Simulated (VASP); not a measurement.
## Si (a cell with a defect): single point with PBEsol

Si (a cell with a defect):

```xyz
17
Lattice="0.0000 5.4300 5.4300 5.4300 0.0000 5.4300 5.4300 5.4300 0.0000" Properties=species:S:1:pos:R:3 pbc="T T T"
Si   -0.0364   -0.0655   -0.0430
Si    1.5112    1.1778    1.2055
Si    2.7607    2.7201   -0.0437
Si    4.0176    4.1010    1.3563
Si    2.7598   -0.0656    2.7528
Si    4.0191    1.3366    4.1275
Si    5.3073    2.8174    2.8398
Si    6.7906    4.1014    4.1296
Si    0.1616    2.5240    2.5554
Si    1.2788    3.9697    3.9879
Si    2.6497    5.4703    2.6578
Si    4.1553    6.8310    3.9920
Si    2.6501    2.6348    5.4970
Si    4.1594    3.9700    6.8677
Si    5.4892    5.4706    5.4977
Si    6.6611    6.8905    6.9162
Si    2.9436    5.1659    5.2026
```

```yaml
Program: VASP 6.6.1
Task: single point
Functional: PBEsol
Potentials_or_basis: VASP PAW PBE potentials, release 64 (Si)
Cutoff: 400 eV
k_mesh: 2 × 2 × 2
Occupations: gaussian, width 0.05 eV
Spin: no spin polarisation
Dipole_correction: no
Further_INCAR_settings: ALGO = Normal; EDIFF = 1e-06; NBANDS = 48
```

The pressure is 3.0 GPa and the largest force is 0.395 eV/Å. The band gap on the k mesh is zero (bands 34 and 35 overlap by 0.14 eV).

Forces in eV/Å, atoms in the order of the input:
```
Si   0.015  0.003  0.006
Si  -0.059  0.058  0.059
Si  -0.006 -0.015  0.005
Si   0.035 -0.031 -0.002
Si  -0.005  0.003 -0.014
Si   0.034  0.000 -0.034
Si   0.072 -0.077 -0.071
Si   0.002 -0.032 -0.036
Si  -0.036  0.034  0.033
Si   0.044 -0.014  0.004
Si   0.035 -0.033 -0.001
Si  -0.001 -0.044  0.001
Si   0.031  0.006 -0.031
Si  -0.006 -0.014 -0.043
Si   0.002 -0.033 -0.036
Si   0.061 -0.055 -0.061
Si  -0.218  0.244  0.221
```

Stress tensor (GPa, compression positive):
```
 3.01  0.38  0.40
 0.38  3.07 -0.38
 0.40 -0.38  3.01
```

Levels at points of the mesh, in eV from the Fermi level:
| k point | band 30 | band 31 | band 32 | band 33 | band 34 | band 35 | band 36 | band 37 | band 38 | band 39 |
| --- | --- | --- | --- | --- | --- | --- | --- | --- | --- | --- |
| (0.00, 0.00, 0.00) | -1.55 | -0.87 | -0.70 | -0.69 | -0.40 | -0.12 | -0.11 | 0.09 | 0.10 | 0.52 |
| (0.50, 0.00, 0.00) | -1.46 | -1.46 | -1.29 | -1.29 | -0.31 | 0.38 | 0.41 | 1.09 | 1.09 | 1.21 |
| (0.00, 0.50, 0.00) | -1.47 | -1.37 | -1.34 | -1.11 | -0.19 | 0.25 | 0.79 | 0.80 | 0.90 | 1.31 |
| (0.00, 0.00, 0.50) | -1.47 | -1.37 | -1.35 | -1.11 | -0.19 | 0.24 | 0.79 | 0.80 | 0.90 | 1.31 |
| (0.50, 0.50, 0.50) | -1.47 | -1.37 | -1.35 | -1.11 | -0.19 | 0.25 | 0.79 | 0.80 | 0.90 | 1.31 |
| (0.50, 0.50, 0.00) | -1.95 | -1.90 | -1.74 | -0.85 | 0.01 | 0.54 | 1.15 | 1.26 | 1.28 | 1.90 |
| (0.00, 0.50, 0.50) | -1.95 | -1.90 | -1.74 | -0.85 | 0.01 | 0.54 | 1.15 | 1.26 | 1.28 | 1.90 |
| (0.50, 0.00, 0.50) | -1.95 | -1.89 | -1.74 | -0.86 | 0.02 | 0.55 | 1.15 | 1.26 | 1.28 | 1.91 |

Run time: 110 s on 1 thread of Intel(R) Xeon(R) Processor (Emerald Rapids), with other jobs on the host, peak memory 0.34 GiB.

Caveat: the k points lie up to 0.50 Å⁻¹ apart; the PAW data sets were made with another functional, which shifts forces and pressure a little.
